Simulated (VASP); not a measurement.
Write the native input for VASP 6.6.1 that does the following.

```
Task                   : single point
Functional             : PBE
Potentials or basis    : VASP PAW PBE potentials, release 64 (Zr_sv, O)
Cutoff                 : 600 eV
k mesh                 : 9 × 9 × 9
Occupations            : gaussian, width 0.026 eV
Spin                   : no spin polarisation
Dipole correction      : no
Further INCAR settings : ALGO = Normal; EDIFF = 1e-06; NBANDS = 19
```

The structure of ZrO2 lies in POSCAR:

```
ZrO2
1.0
    0.0000000000      2.5450727058      2.5450727058
    2.5450727058      0.0000000000      2.5450727058
    2.5450727058      2.5450727058      0.0000000000
Zr O
1 2
Direct
    0.0000000000      0.0000000000      0.0000000000
    0.7500000000      0.7500000000      0.7500000000
    0.2500000000      0.2500000000      0.2500000000
```

One way to write it, as run:

INCAR

```
SYSTEM = ZrO2
PREC = Accurate
ENCUT = 600
EDIFF = 1E-6
ISMEAR = 0
SIGMA = 0.026000000000000002
LREAL = .False.
LASPH = .True.
NELM = 120
ALGO = Normal
ISIF = 2
LWAVE = .False.
LCHARG = .False.
GGA = PE
NBANDS = 19
GGA_COMPAT = .False.
```

KPOINTS

```
Automatic mesh
0
Gamma
  9 9 9
  0 0 0
```

Potentials or basis: VASP PAW PBE potentials, release 64 (Zr_sv, O).

Launch:

```sh
$ cat potpaw_PBE.64/Zr_sv/POTCAR potpaw_PBE.64/O/POTCAR > POTCAR
$ mpirun -np 1 vasp_std > vasp.out
```

Results of the run:

The pressure is 3.8 GPa. The band gap on the k mesh is 3.40 eV (least direct gap 3.88 eV).

Caveat: the cell stands under pressure; an odd mesh through Γ misses points on the zone boundary, where band edges can lie.

Run time: 33 s on 1 thread of Intel Xeon 8259CL, on a shared host, peak memory 0.18 GiB.
